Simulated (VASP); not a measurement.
# Sr7Ca3F20 (an interface model) in VASP: single point with PBEsol

Aim: the single point of Sr7Ca3F20 (an interface model) with PBEsol.

All numbers are computed with VASP 6.6.1; they aren't measurements. Logs are shortened: lines on timing, memory, paths and dates and some standing lists are left out, and cuts for length are marked.

## (1) The cell of the first run

The cell holds layers of an interface, 30 atoms: a = 3.833 Å, b = 3.833 Å, c = 29.240 Å, α = 90.00°, β = 90.00°, γ = 90.00°.

## (2) Single point, PBEsol

Contents of INCAR:

```
ALGO     = Normal         # electronic algorithm
EDIFF    = 1E-6           # SCF threshold, eV
ENCUT    = 520            # plane-wave cutoff, eV
GGA      = PS             # functional
GGA_COMPAT= F            
ISIF     = 2              # what is computed and relaxed
ISMEAR   = -1             # smearing method
LASPH    = T              # aspherical terms in the spheres
LCHARG   = F              # write CHGCAR
LREAL    = F              # projectors in reciprocal space
LWAVE    = F              # write WAVECAR
NBANDS   = 141            # bands
NELM     = 120            # most SCF steps
PREC     = Accurate       # precision mode
SIGMA    = 0.05           # smearing width, eV
```

Contents of KPOINTS:

```
k-points
0
Gamma
  6 6 1
```

Contents of POSCAR:

```
Sr7Ca3F20
1.0
    2.7106690000      2.7106690000      0.0000000000
   -2.7106690000      2.7106690000      0.0000000000
    0.0000000000      0.0000000000     29.2399637666
F Ca Sr
20 3 7
Direct
    0.0000000000      0.5000000000      0.0430380000
    0.0000000000      0.5000000000      0.2284190000
    0.0000000000      0.5000000000      0.4346580000
    0.0000000000      0.5000000000      0.6409450000
    0.0000000000      0.5000000000      0.8472210000
    0.5000000000      0.0000000000      0.1356860000
    0.5000000000      0.0000000000      0.3315150000
    0.5000000000      0.0000000000      0.5378020000
    0.5000000000      0.0000000000      0.7440840000
    0.5000000000      0.0000000000      0.9503130000
    0.5000000000      0.0000000000      0.0430380000
    0.5000000000      0.0000000000      0.2284190000
    0.5000000000      0.0000000000      0.4346580000
    0.5000000000      0.0000000000      0.6409450000
    0.5000000000      0.0000000000      0.8472210000
    0.0000000000      0.5000000000      0.1356860000
    0.0000000000      0.5000000000      0.3315150000
    0.0000000000      0.5000000000      0.5378020000
    0.0000000000      0.5000000000      0.7440840000
    0.0000000000      0.5000000000      0.9503130000
    0.0000000000      0.0000000000      0.9967740000
    0.0000000000      0.0000000000      0.1819560000
    0.5000000000      0.5000000000      0.0893600000
    0.0000000000      0.0000000000      0.3830870000
    0.0000000000      0.0000000000      0.5893720000
    0.0000000000      0.0000000000      0.7956490000
    0.5000000000      0.5000000000      0.2799190000
    0.5000000000      0.5000000000      0.4862280000
    0.5000000000      0.5000000000      0.6925130000
    0.5000000000      0.5000000000      0.8988150000
```

Potentials or basis: VASP PAW PBE potentials, release 64 (F, Ca_sv, Sr_sv).

Started as:

```bash
cat potpaw_PBE.64/F/POTCAR potpaw_PBE.64/Ca_sv/POTCAR potpaw_PBE.64/Sr_sv/POTCAR > POTCAR
mpirun -np 1 vasp_std > vasp.out
```

OUTCAR:

```text
EDIFF = 1E-6
   ENCUT = 520
   GGA = PS
   ISIF = 2
   ISMEAR = -1
   LASPH = T
   LREAL = F
   NELM = 120
   PREC = Accurate

 ion  position               nearest neighbor table
   1  0.000  0.500  0.043-  21 2.35  21 2.35  23 2.35  23 2.35
   2  0.000  0.500  0.228-  22 2.35  22 2.35  27 2.44  27 2.44
   3  0.000  0.500  0.435-  28 2.44  28 2.44  24 2.44  24 2.44
   4  0.000  0.500  0.641-  29 2.44  29 2.44  25 2.44  25 2.44
   5  0.000  0.500  0.847-  26 2.44  26 2.44  30 2.44  30 2.44
   6  0.500  0.000  0.136-  22 2.35  22 2.35  23 2.35  23 2.35
[... 12 lines left out ...]
  19  0.000  0.500  0.744-  26 2.44  26 2.44  29 2.44  29 2.44
  20  0.000  0.500  0.950-  21 2.35  21 2.35  30 2.44  30 2.44
  21  0.000  0.000  0.997-   1 2.35  11 2.35   1 2.35  11 2.35  10 2.35  20 2.35  10 2.35  20 2.35
                            30 3.94  30 3.94  30 3.94  30 3.94
  22  0.000  0.000  0.182-   6 2.35  16 2.35  16 2.35   6 2.35   2 2.35  12 2.35   2 2.35  12 2.35
                            27 3.94  27 3.94  27 3.94  27 3.94
  23  0.500  0.500  0.089-   1 2.35  11 2.35  11 2.35   1 2.35   6 2.35   6 2.35  16 2.35  16 2.35

  24  0.000  0.000  0.383-   3 2.44  13 2.44   3 2.44  13 2.44   7 2.44  17 2.44   7 2.44  17 2.44
                            28 4.05  28 4.05  28 4.05  28 4.05  27 4.06  27 4.06  27 4.06  27 4.06
  25  0.000  0.000  0.589-   8 2.44  18 2.44  18 2.44   8 2.44   4 2.44  14 2.44   4 2.44  14 2.44
                            29 4.05  29 4.05  29 4.05  29 4.05  28 4.06  28 4.06  28 4.06  28 4.06
  26  0.000  0.000  0.796-   9 2.44  19 2.44  19 2.44   9 2.44   5 2.44  15 2.44   5 2.44  15 2.44
                            29 4.05  29 4.05  29 4.05  29 4.05  30 4.06  30 4.06  30 4.06  30 4.06
  27  0.500  0.500  0.280-   2 2.44  12 2.44  12 2.44   2 2.44   7 2.44   7 2.44  17 2.44  17 2.44
                            22 3.94  22 3.94  22 3.94  22 3.94  24 4.06  24 4.06  24 4.06  24 4.06
  28  0.500  0.500  0.486-   3 2.44  13 2.44  13 2.44   3 2.44   8 2.44   8 2.44  18 2.44  18 2.44
                            24 4.05  24 4.05  24 4.05  24 4.05  25 4.06  25 4.06  25 4.06  25 4.06
  29  0.500  0.500  0.693-   4 2.44  14 2.44  14 2.44   4 2.44   9 2.44   9 2.44  19 2.44  19 2.44
                            26 4.05  26 4.05  26 4.05  26 4.05  25 4.05  25 4.05  25 4.05  25 4.05
  30  0.500  0.500  0.899-  10 2.44  20 2.44  10 2.44  20 2.44  15 2.44  15 2.44   5 2.44   5 2.44
                            21 3.94  21 3.94  21 3.94  21 3.94  26 4.06  26 4.06  26 4.06  26 4.06

  LATTYP: Found a simple tetragonal cell.
 ALAT       =     3.8334648629
 C/A-ratio  =     7.6275549176

  Lattice vectors:

 A1 = (   2.7106690000,   2.7106690000,   0.0000000000)
 A2 = (  -2.7106690000,   2.7106690000,   0.0000000000)
 A3 = (   0.0000000000,   0.0000000000,  29.2399637666)

Analysis of symmetry for initial positions (statically):
=====================================================================
 Subroutine PRICEL returns:
 Original cell was already a primitive cell.

 Routine SETGRP: Setting up the symmetry group for a
 simple tetragonal supercell.

 Subroutine GETGRP returns: Found  8 space group operations
 (whereof  8 operations were pure point group operations)
 out of a pool of 16 trial point group operations.

The static configuration has the point symmetry C_4v.

Analysis of symmetry for dynamics (positions and initial velocities):
=====================================================================
 Subroutine PRICEL returns:
 Original cell was already a primitive cell.

 Routine SETGRP: Setting up the symmetry group for a
 simple tetragonal supercell.

 Subroutine GETGRP returns: Found  8 space group operations
 (whereof  8 operations were pure point group operations)
 out of a pool of 16 trial point group operations.

The dynamic configuration has the point symmetry C_4v.

 Subroutine INISYM returns: Found  8 space group operations
 (whereof  8 operations are pure point group operations),
 and found     1 'primitive' translations

----------------------------------------------------------------------------------------

                                     Primitive cell

  volume of cell :     429.6945

  direct lattice vectors                    reciprocal lattice vectors
     2.710669000  2.710669000  0.000000000     0.184456309  0.184456309  0.000000000
[... 72 lines left out ...]

 KPOINTS: k-points

Automatic generation of k-mesh.
 Grid dimensions read from file:
 generate k-points for:    6    6    1

 Generating k-lattice:

  Cartesian coordinates                     Fractional coordinates (reciprocal lattice)
     0.030742718  0.030742718  0.000000000     0.166666667  0.000000000  0.000000000
    -0.030742718  0.030742718  0.000000000     0.000000000  0.166666667  0.000000000
     0.000000000  0.000000000  0.034199769     0.000000000  0.000000000  1.000000000

  Length of vectors
     0.043476769  0.043476769  0.034199769

  Shift w.r.t. Gamma in fractional coordinates (k-lattice)
     0.000000000  0.000000000  0.000000000

 Subroutine IBZKPT returns following result:
 ===========================================

 Found     10 irreducible k-points:

 Following reciprocal coordinates:
            Coordinates               Weight
  0.000000  0.000000  0.000000      1.000000
  0.166667  0.000000  0.000000      4.000000
  0.333333  0.000000  0.000000      4.000000
  0.500000  0.000000  0.000000      2.000000
  0.166667  0.166667  0.000000      4.000000
  0.333333  0.166667  0.000000      8.000000
  0.500000  0.166667  0.000000      4.000000
  0.333333  0.333333  0.000000      4.000000
  0.500000  0.333333  0.000000      4.000000
  0.500000  0.500000  0.000000      1.000000
   k-points           NKPTS =     10   k-points in BZ     NKDIM =     10   number of bands    NBANDS=    141
   number of dos      NEDOS =    301   number of ions     NIONS =     30
   total plane-waves  NPLWV = 201600
   dimension x,y,z NGX =    30 NGY =   30 NGZ =  224
   dimension x,y,z NGXF=    60 NGYF=   60 NGZF=  448
   ions per type =              20   3   7
   NGX,Y,Z   is equivalent  to a cutoff of  13.01, 13.01, 12.74 a.u.
   NGXF,Y,Z  is equivalent  to a cutoff of  26.02, 26.02, 25.47 a.u.
 SYSTEM =  unknown system
   PREC   = accura    normal or accurate (medium, high low for compatibility)
   ISTART =      0    job   : 0-new  1-cont  2-samecut
   ICHARG =      2    charge: 1-file 2-atom 10-const
   ISPIN  =      1    spin polarized calculation?
   LNONCOLLINEAR =      F non collinear calculations
   LSORBIT =      F    spin-orbit coupling
   LASPH  =      T    aspherical Exc in radial PAW
   ENCUT  =  520.0 eV  38.22 Ry    6.18 a.u.   7.13  7.13 54.37*2*pi/ulx,y,z
   NELM   =    120;   NELMIN=  2; NELMDL= -5     # of ELM steps
   EDIFF  = 0.1E-05   stopping-criterion for ELM
   LREAL  =      F    real-space projection
   EDIFFG = 0.1E-04   stopping-criterion for IOM
   NSW    =      0    number of steps for IOM
   IBRION =     -1    ionic relax: 0-MD 1-quasi-New 2-CG
   NFREE  =      0    steps in history (QN), initial steepest desc. (CG)
   ISIF   =      2    stress and relaxation
   ISYM   =      2    0-nonsym 1-usesym 2-fastsym
   POTIM  = 0.5000    time-step for ionic-motion
   TEBEG  =    0.0;   TEEND  =   0.0 temperature during run
   PSTRESS=    0.0 pullay stress
   NELECT =     240.0000    total number of electrons
   NUPDOWN=      -1.0000    fix difference up-down
   EMIN   =  10.00;   EMAX   =-10.00  energy-range for DOS
   EFERMI =   0.00;   METHOD = LEGACY
   ISMEAR =    -1;   SIGMA  =   0.05  broadening in eV -4-tet -1-fermi 0-gaus
   EFERMI_NEDOS =   21; number of points for ismear=-14 and -15
   IALGO  =     38    algorithm
   IMIX   =      4    mixing-type and parameters
     AMIX     =   0.40;   BMIX     =  1.00
     AMIX_MAG =   1.60;   BMIX_MAG =  1.00
  volume/ion in A,a.u.               =      14.32        96.66
  Fermi-wavevector in a.u.,A,eV,Ry     =   1.348213  2.547754 24.731030  1.817679
  Thomas-Fermi vector in A             =   2.475901
   LORBIT       =      0    0 simple, 1 ext, 2 COOP (PROOUT), +10 PAW based schemes
   GGA     = PS    functional components
   LHFCALC =     F    Hartree Fock is set to
   AEXX    =    0.0000 exact exchange contribution
   IVDW    =     0    specifies the selected vdW correction
   LEPSILON=     F    determine dielectric tensor
   LRPA    =     F    only Hartree local field effects (RPA)
 non-spin polarized calculation
  energy-cutoff  :      520.00
  volume of cell :      429.69
 maximum number of plane-waves:     11596
 NGX is ok and might be reduce to    30
   NGX = 15   NGY = 15   NGZ =109

 number of electron     240.0000214 magnetization

 Free energy of the ion-electron system (eV)
  ---------------------------------------------------
  ext. energy  EPLUGINS =         0.00000000
  ---------------------------------------------------
  free energy    TOTEN  =      -175.69778552 eV

  energy without entropy =     -175.69778552  energy(sigma->0) =     -175.69778552

 E-fermi :   0.1377     XC(G=0):  -9.9166

 val. band max:       -1.1454265874   @ k =   0.5000   0.5000   0.0000
 cond. band min:       5.7145536505   @ k =   0.0000   0.0000   0.0000
 fundamental gap:      6.8599802379
 Fermi energy:         0.1377147352

 k-point     1 :       0.0000    0.0000    0.0000
  band No.  band energies     occupation
      1     -36.8442      2.00000
      2     -36.8285      2.00000
      3     -36.8059      2.00000
      4     -31.1247      2.00000
      5     -31.1108      2.00000
      6     -31.0907      2.00000
[... 1339 lines left out ...]
    131       8.5497      0.00000
    132       8.5497      0.00000
 [bands above 132 left out]

------------------------ aborting loop because EDIFF is reached ----------------------------------------

  FORCE on cell =-STRESS in cart. coord.  units (eV):
  Direction    XX          YY          ZZ          XY          YZ          ZX
  --------------------------------------------------------------------------------------
  -------------------------------------------------------------------------------------
  Total       19.0207206     19.0207206      1.5780801      0.0000000     -0.0000000      0.0000000
  in kB       70.9214725     70.9214725      5.8840971      0.0000000     -0.0000000      0.0000000
  external PRESSURE =      49.2423474 kB  Pullay stress =       0.0000000 kB

 VOLUME and BASIS-vectors are now :
 -----------------------------------------------------------------------------
  energy-cutoff  :      520.00
  volume of cell :      429.69
      direct lattice vectors                 reciprocal lattice vectors
     2.710669000  2.710669000  0.000000000     0.184456309  0.184456309  0.000000000
    -2.710669000  2.710669000  0.000000000    -0.184456309  0.184456309  0.000000000
     0.000000000  0.000000000 29.239963767     0.000000000  0.000000000  0.034199769

 POSITION                                       TOTAL-FORCE (eV/Angst)
 -----------------------------------------------------------------------------------
     -1.35533      1.35533      1.25843        -0.000000     -0.000000      0.001204
     -1.35533      1.35533      6.67896        -0.000000     -0.000000     -0.013110
     -1.35533      1.35533     12.70938        -0.000000      0.000000     -0.000435
     -1.35533      1.35533     18.74121        -0.000000      0.000000     -0.000093
     -1.35533      1.35533     24.77271        -0.000000      0.000000      0.000654
      1.35533      1.35533      3.96745         0.000000      0.000000     -0.000552
[... 22 lines left out ...]
      0.00000      2.71067     20.24906         0.000000      0.000000      0.000526
      0.00000      2.71067     26.28132        -0.000000     -0.000000     -0.001315
 -----------------------------------------------------------------------------------
    total drift:                                0.000000      0.000000     -0.000077

  FREE ENERGIE OF THE ION-ELECTRON SYSTEM (eV)
  ---------------------------------------------------
  free  energy   TOTEN  =      -175.6977855196 eV

  energy  without entropy=     -175.6977855196  energy(sigma->0) =     -175.69778552
```

Wall time 34 min (1 thread of Intel Xeon 8259CL, shared host); peak memory 0.74 GiB.

What came out:

```
Free energy            : -175.6978 eV
Pressure               : 4.9 GPa
Largest force          : 0.013 eV/Å
Band gap on the k mesh : 6.86 eV (least direct gap 7.00 eV)
```

Forces on the atoms (eV/Å):
```
F    0.000  0.000  0.001
F    0.000  0.000 -0.013
F    0.000  0.000  0.000
F    0.000  0.000  0.000
F    0.000  0.000  0.001
F    0.000  0.000 -0.001
F    0.000  0.000 -0.001
F    0.000  0.000 -0.001
F    0.000  0.000  0.000
F    0.000  0.000  0.013
F    0.000  0.000  0.001
F    0.000  0.000 -0.013
F    0.000  0.000  0.000
F    0.000  0.000  0.000
F    0.000  0.000  0.001
F    0.000  0.000 -0.001
F    0.000  0.000 -0.001
F    0.000  0.000 -0.001
F    0.000  0.000  0.000
F    0.000  0.000  0.013
Ca   0.000  0.000 -0.001
Ca   0.000  0.000  0.000
Ca   0.000  0.000  0.001
Sr   0.000  0.000  0.000
Sr   0.000  0.000  0.001
Sr   0.000  0.000  0.001
Sr   0.000  0.000  0.001
Sr   0.000  0.000  0.001
Sr   0.000  0.000  0.001
Sr   0.000  0.000 -0.001
```

Stress tensor (GPa, compression positive):
```
7.09 0.00 0.00
0.00 7.09 0.00
0.00 0.00 0.59
```

Levels at points of the mesh, in eV from the valence-band top:
```
           k point  band 117  band 118  band 119  band 120  band 121  band 122  band 123  band 124
(0.00, 0.00, 0.00)     -0.14     -0.14     -0.14     -0.14      6.86      7.12      7.29      7.77
(0.50, 0.00, 0.00)     -0.50     -0.50     -0.37     -0.33      8.79      8.99      9.06      9.34
(0.50, 0.50, 0.00)     -0.03     -0.02     -0.02      0.00      7.80      7.82      7.88      7.90
```

Caveat: the PAW data sets were made with another functional, which shifts forces and pressure a little.
